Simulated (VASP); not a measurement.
# Mg3SiN: single point with PBE

Crystal: Mg3SiN.

```
Mg Si N
1.0
     4.35842    0.00000    0.00000
     0.00000    4.35842    0.00000
     0.00000    0.00000    4.35842
Mg Si N
3 1 1
Direct
  0.50000 0.00000 0.00000
  0.00000 0.50000 0.00000
  0.00000 0.00000 0.50000
  0.50000 0.50000 0.50000
  0.00000 0.00000 0.00000
```

The cell was generated, and may not be a known phase.

| Quantity | Value |
| --- | --- |
| Program | VASP 6.6.1 |
| Task | single point |
| Functional | PBE |
| Potentials or basis | VASP PAW PBE potentials, release 64 (Mg, Si, N) |
| Cutoff | 600 eV |
| k mesh | 4 × 4 × 4 |
| Occupations | gaussian, width 0.1 eV |
| Spin | collinear spin, ferromagnetic start |
| Starting moments | [0.0, 0.0, 0.0, 0.0, 1.0] μB |

The pressure is -5.7 GPa and the net moment is 0.00 μB per cell. The valence electrons inside the program's atomic spheres are Mg 0.34; Si 1.61; N 3.65.

Levels at points of the mesh, in eV from the Fermi level:
Spin up:
```csv
k point,band 5,band 6,band 7,band 8,band 9,band 10,band 11,band 12
"(0.00, 0.00, 0.00)",-3.38,0.46,0.46,0.46,1.13,1.13,2.18,6.20
"(0.50, 0.00, 0.00)",-2.94,-2.87,-0.32,-0.32,2.22,3.80,4.49,4.98
"(0.50, 0.50, 0.00)",-2.76,-0.71,-0.71,0.40,0.85,2.55,3.46,3.46
"(0.50, 0.50, 0.50)",-3.98,-2.78,-2.78,-2.78,3.43,3.43,3.43,6.49
```
Spin down:
| k point | band 4 | band 5 | band 6 | band 7 | band 8 | band 9 | band 10 | band 11 | band 12 | band 13 |
| --- | --- | --- | --- | --- | --- | --- | --- | --- | --- | --- |
| (0.00, 0.00, 0.00) | -3.38 | -3.38 | 0.46 | 0.46 | 0.46 | 1.13 | 1.13 | 2.18 | 6.20 | 6.20 |
| (0.50, 0.00, 0.00) | -2.94 | -2.94 | -2.87 | -0.32 | -0.32 | 2.22 | 3.80 | 4.49 | 4.98 | 4.98 |
| (0.50, 0.50, 0.00) | -5.04 | -2.76 | -0.71 | -0.71 | 0.40 | 0.85 | 2.55 | 3.46 | 3.46 | 7.20 |
| (0.50, 0.50, 0.50) | -3.98 | -3.98 | -2.78 | -2.78 | -2.78 | 3.43 | 3.43 | 3.43 | 6.49 | 8.67 |

Wall time 51 s on 1 thread of Intel Xeon 8481C (shared host), peak memory 0.25 GiB.

Caveat: the k points lie up to 0.36 Å⁻¹ apart.
